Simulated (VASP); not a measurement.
# Br (Fd-3m) in VASP: single point with PBE

Aim: the single point of Br with PBE.

Program: VASP 6.6.1. These are calculated values, not measurements. Logs are shortened: lines on timing, memory, paths and dates and some standing lists are left out, and cuts for length are marked.

## 1. The cell of the first run

The structure is cubic, space group Fd-3m (No. 227). The conventional cell has a = 4.711 Å, b = 4.711 Å, c = 4.711 Å, α = 90.00°, β = 90.00°, γ = 90.00°. Br (site symmetry -43m) has 4 Br at 2.04 Å within 2.7 Å.

## 2. Single point, PBE

INCAR

```
  ALGO = Normal
  EDIFF = 1E-6
  ENCUT = 500
  GGA = PE
  GGA_COMPAT = F
  ISIF = 2
  ISMEAR = -1
  LASPH = T
  LCHARG = F
  LREAL = F
  LWAVE = F
  NBANDS = 14
  NELM = 120
  PREC = Accurate
  SIGMA = 0.05
```

KPOINTS

```
k-points
0
Gamma
  14 14 14
```

POSCAR

```
Br
1.0
    0.0000000000      2.3552621780      2.3552621780
    2.3552621780      0.0000000000      2.3552621780
    2.3552621780      2.3552621780      0.0000000000
Br
2
Direct
   -0.1250000000     -0.1250000000     -0.1250000000
    0.1250000000      0.1250000000      0.1250000000
```

Potentials or basis: VASP PAW PBE potentials, release 64 (Br).

Run with:

```bash
cat potpaw_PBE.64/Br/POTCAR > POTCAR
mpirun -np 1 vasp_std > vasp.out
```

OUTCAR:

```text
EDIFF = 1E-6
   ENCUT = 500
   GGA = PE
   ISIF = 2
   ISMEAR = -1
   LASPH = T
   LREAL = F
   NELM = 120
   PREC = Accurate

 ion  position               nearest neighbor table
   1  0.875  0.875  0.875-   2 2.04   2 2.04   2 2.04   2 2.04
   2  0.125  0.125  0.125-   1 2.04   1 2.04   1 2.04   1 2.04

  LATTYP: Found a face centered cubic cell.
 ALAT       =     4.7105243560

  Lattice vectors:

 A1 = (   0.0000000000,   2.3552621780,   2.3552621780)
 A2 = (   2.3552621780,   0.0000000000,   2.3552621780)
 A3 = (   2.3552621780,   2.3552621780,   0.0000000000)

Analysis of symmetry for initial positions (statically):
=====================================================================
 Subroutine PRICEL returns:
 Original cell was already a primitive cell.

 Routine SETGRP: Setting up the symmetry group for a
 face centered cubic supercell.

 Subroutine GETGRP returns: Found 48 space group operations
 (whereof 12 operations were pure point group operations)
 out of a pool of 48 trial point group operations.

The static configuration has the point symmetry D_3d.
 The point group associated with its full space group is O_h .

Analysis of symmetry for dynamics (positions and initial velocities):
=====================================================================
 Subroutine PRICEL returns:
 Original cell was already a primitive cell.

 Routine SETGRP: Setting up the symmetry group for a
 face centered cubic supercell.

 Subroutine GETGRP returns: Found 48 space group operations
 (whereof 12 operations were pure point group operations)
 out of a pool of 48 trial point group operations.

The dynamic configuration has the point symmetry D_3d.
 The point group associated with its full space group is O_h .

 Subroutine INISYM returns: Found 48 space group operations
 (whereof 12 operations are pure point group operations),
 and found     1 'primitive' translations

----------------------------------------------------------------------------------------

                                     Primitive cell

  volume of cell :      26.1305

  direct lattice vectors                    reciprocal lattice vectors
     0.000000000  2.355262178  2.355262178    -0.212290591  0.212290591  0.212290591
     2.355262178  0.000000000  2.355262178     0.212290591 -0.212290591  0.212290591
     2.355262178  2.355262178  0.000000000     0.212290591  0.212290591 -0.212290591

  length of vectors
     3.330843715  3.330843715  3.330843715     0.367698090  0.367698090  0.367698090

  position of ions in fractional coordinates (direct lattice)
     0.875000000  0.875000000  0.875000000
     0.125000000  0.125000000  0.125000000

  ion indices of the primitive-cell ions
   primitive index   ion index
                 1           1
                 2           2

----------------------------------------------------------------------------------------

 KPOINTS: k-points

Automatic generation of k-mesh.
 Grid dimensions read from file:
 generate k-points for:   14   14   14

 Generating k-lattice:

  Cartesian coordinates                     Fractional coordinates (reciprocal lattice)
    -0.015163614  0.015163614  0.015163614     0.071428571  0.000000000  0.000000000
     0.015163614 -0.015163614  0.015163614     0.000000000  0.071428571  0.000000000
     0.015163614  0.015163614 -0.015163614     0.000000000  0.000000000  0.071428571

  Length of vectors
     0.026264149  0.026264149  0.026264149

  Shift w.r.t. Gamma in fractional coordinates (k-lattice)
     0.000000000  0.000000000  0.000000000

 Subroutine IBZKPT returns following result:
 ===========================================

 Found    104 irreducible k-points:

 Following reciprocal coordinates:
            Coordinates               Weight
  0.000000  0.000000  0.000000      1.000000
  0.071429  0.000000  0.000000      8.000000
  0.142857  0.000000  0.000000      8.000000
  0.214286  0.000000  0.000000      8.000000
  0.285714  0.000000  0.000000      8.000000
  0.357143  0.000000  0.000000      8.000000
[... 16 lines left out ...]
  0.214286  0.142857  0.000000     24.000000
  0.285714  0.142857  0.000000     24.000000
 [... further k-points ...]
   k-points           NKPTS =    104   k-points in BZ     NKDIM =    104   number of bands    NBANDS=     14
   number of dos      NEDOS =    301   number of ions     NIONS =      2
   total plane-waves  NPLWV =  13824
   dimension x,y,z NGX =    24 NGY =   24 NGZ =   24
   dimension x,y,z NGXF=    48 NGYF=   48 NGZF=   48
   ions per type =               2
   NGX,Y,Z   is equivalent  to a cutoff of  11.98, 11.98, 11.98 a.u.
   NGXF,Y,Z  is equivalent  to a cutoff of  23.96, 23.96, 23.96 a.u.
 SYSTEM =  unknown system
   PREC   = accura    normal or accurate (medium, high low for compatibility)
   ISTART =      0    job   : 0-new  1-cont  2-samecut
   ICHARG =      2    charge: 1-file 2-atom 10-const
   ISPIN  =      1    spin polarized calculation?
   LNONCOLLINEAR =      F non collinear calculations
   LSORBIT =      F    spin-orbit coupling
   LASPH  =      T    aspherical Exc in radial PAW
   ENCUT  =  500.0 eV  36.75 Ry    6.06 a.u.   6.07  6.07  6.07*2*pi/ulx,y,z
   NELM   =    120;   NELMIN=  2; NELMDL= -5     # of ELM steps
   EDIFF  = 0.1E-05   stopping-criterion for ELM
   LREAL  =      F    real-space projection
   EDIFFG = 0.1E-04   stopping-criterion for IOM
   NSW    =      0    number of steps for IOM
   IBRION =     -1    ionic relax: 0-MD 1-quasi-New 2-CG
   NFREE  =      0    steps in history (QN), initial steepest desc. (CG)
   ISIF   =      2    stress and relaxation
   ISYM   =      2    0-nonsym 1-usesym 2-fastsym
   POTIM  = 0.5000    time-step for ionic-motion
   TEBEG  =    0.0;   TEEND  =   0.0 temperature during run
   PSTRESS=    0.0 pullay stress
   NELECT =      14.0000    total number of electrons
   NUPDOWN=      -1.0000    fix difference up-down
   EMIN   =  10.00;   EMAX   =-10.00  energy-range for DOS
   EFERMI =   0.00;   METHOD = LEGACY
   ISMEAR =    -1;   SIGMA  =   0.05  broadening in eV -4-tet -1-fermi 0-gaus
   EFERMI_NEDOS =   21; number of points for ismear=-14 and -15
   IALGO  =     38    algorithm
   IMIX   =      4    mixing-type and parameters
     AMIX     =   0.40;   BMIX     =  1.00
     AMIX_MAG =   1.60;   BMIX_MAG =  1.00
  volume/ion in A,a.u.               =      13.07        88.17
  Fermi-wavevector in a.u.,A,eV,Ry     =   1.329643  2.512660 24.054412  1.767949
  Thomas-Fermi vector in A             =   2.458790
   LORBIT       =      0    0 simple, 1 ext, 2 COOP (PROOUT), +10 PAW based schemes
   GGA     = PE    functional components
   LHFCALC =     F    Hartree Fock is set to
   AEXX    =    0.0000 exact exchange contribution
   IVDW    =     0    specifies the selected vdW correction
   LEPSILON=     F    determine dielectric tensor
   LRPA    =     F    only Hartree local field effects (RPA)
 non-spin polarized calculation
  energy-cutoff  :      500.00
  volume of cell :       26.13
 maximum number of plane-waves:       675
   NGX = 13   NGY = 13   NGZ = 13

 number of electron      14.0000002 magnetization

 Free energy of the ion-electron system (eV)
  ---------------------------------------------------
  ext. energy  EPLUGINS =         0.00000000
  ---------------------------------------------------
  free energy    TOTEN  =        13.63046719 eV

  energy without entropy =       13.63525270  energy(sigma->0) =       13.63285994

 E-fermi :  13.3000     XC(G=0): -12.4889

 val. band max:       13.2511292868   @ k =   0.4286   0.2143   0.0000
 cond. band min:      13.3008408909   @ k =  -0.2857   0.4286   0.1429
 fundamental gap:      0.0497116041
 Fermi energy:        13.3000310161

 k-point     1 :       0.0000    0.0000    0.0000
  band No.  band energies     occupation
      1     -13.4960      2.00000
      2       3.9367      2.00000
      3       3.9367      2.00000
      4       3.9367      2.00000
      5       4.0658      2.00000
      6       8.8073      2.00000
      7       8.8073      2.00000
      8       8.8073      2.00000
      9      17.0341      0.00000
     10      19.0494      0.00000
     11      19.0494      0.00000
     12      22.9163      0.00000
     13      22.9163      0.00000
     14      22.9163      0.00000

 k-point     2 :       0.0714    0.0000    0.0000
  band No.  band energies     occupation
      1     -13.4126      2.00000
      2       2.2015      2.00000
      3       3.8139      2.00000
      4       3.8139      2.00000
      5       5.4457      2.00000
      6       8.9924      2.00000
      7       8.9924      2.00000
      8       9.0758      2.00000
      9      17.3769      0.00000
     10      18.7382      0.00000
     11      18.7382      0.00000
     12      22.6029      0.00000
     13      23.5358      0.00000
     14      23.5358      0.00000

 k-point     3 :       0.1429    0.0000    0.0000
  band No.  band energies     occupation
      1     -13.1653      2.00000
      2       0.3385      2.00000
      3       3.5107      2.00000
      4       3.5107      2.00000
      5       6.0951      2.00000
      6       9.4550      2.00000
      7       9.4550      2.00000
      8      10.0948      2.00000
      9      18.2262      0.00000
     10      18.2262      0.00000
     11      18.2384      0.00000
     12      22.0675      0.00000
     13      24.9914      0.00000
     14      24.9914      0.00000
[... 324 lines left out ...]
 k-point    23 :       0.2143    0.1429    0.0000
  band No.  band energies     occupation
      1     -12.7515      2.00000
      2      -1.0776      2.00000
      3       2.4647      2.00000
      4       2.4723      2.00000
      5       7.9427      2.00000
      6       8.2741      2.00000
      7      11.1634      2.00000
      8      11.3951      2.00000
      9      16.3717      0.00000
     10      19.6103      0.00000
     11      19.6346      0.00000
     12      23.5612      0.00000
     13      24.7792      0.00000
     14      26.2342      0.00000

 k-point    24 :       0.2857    0.1429    0.0000
  band No.  band energies     occupation
      1     -12.3039      2.00000
      2      -2.5079      2.00000
      3       1.9986      2.00000
      4       2.1474      2.00000
      5       7.7948      2.00000
      6       8.9437      2.00000
      7      11.7228      2.00000
      8      12.3570      2.00000
      9      16.7545      0.00000
     10      19.8000      0.00000
     11      20.3412      0.00000
     12      23.5693      0.00000
     13      26.2974      0.00000
     14      28.2467      0.00000

 [... further k-points ...]

------------------------ aborting loop because EDIFF is reached ----------------------------------------

  FORCE on cell =-STRESS in cart. coord.  units (eV):
  Direction    XX          YY          ZZ          XY          YZ          ZX
  --------------------------------------------------------------------------------------
  -------------------------------------------------------------------------------------
  Total       37.6154884     37.6154884     37.6154884      0.0000000      0.0000000      0.0000000
  in kB     2306.3728553   2306.3728553   2306.3728553      0.0000000      0.0000000      0.0000000
  external PRESSURE =    2306.3728553 kB  Pullay stress =       0.0000000 kB

 VOLUME and BASIS-vectors are now :
 -----------------------------------------------------------------------------
  energy-cutoff  :      500.00
  volume of cell :       26.13
      direct lattice vectors                 reciprocal lattice vectors
     0.000000000  2.355262178  2.355262178    -0.212290591  0.212290591  0.212290591
     2.355262178  0.000000000  2.355262178     0.212290591 -0.212290591  0.212290591
     2.355262178  2.355262178  0.000000000     0.212290591  0.212290591 -0.212290591

 POSITION                                       TOTAL-FORCE (eV/Angst)
 -----------------------------------------------------------------------------------
      4.12171      4.12171      4.12171         0.000000     -0.000000     -0.000000
      0.58882      0.58882      0.58882        -0.000000      0.000000      0.000000
 -----------------------------------------------------------------------------------
    total drift:                                0.000000      0.000000      0.000000

  FREE ENERGIE OF THE ION-ELECTRON SYSTEM (eV)
  ---------------------------------------------------
  free  energy   TOTEN  =        13.6304671862 eV

  energy  without entropy=       13.6352527033  energy(sigma->0) =       13.63285994
```

Run time: 20 s. Hardware: 1 thread of Intel Xeon (Emerald Rapids), shared host; peak memory 0.15 GiB.

Results:

* Free energy: 13.6305 eV
* Pressure: 230.6 GPa
* Band gap on the k mesh: zero (bands 7 and 8 overlap by 8.86 eV)

Levels at points of the mesh, in eV from the Fermi level:
```
           k point  band 5  band 6  band 7  band 8  band 9  band 10
(0.00, 0.00, 0.00)   -9.23   -4.49   -4.49   -4.49    3.73     5.75
(0.50, 0.00, 0.00)   -7.83   -2.50   -2.50    3.88    7.50     7.72
(0.50, 0.50, 0.00)   -6.05   -6.05    4.37    4.37    8.37     8.37
```

Caveat: the cell stands under pressure.

The gap in the log of VASP goes by the Fermi energy; the results here count the filled bands.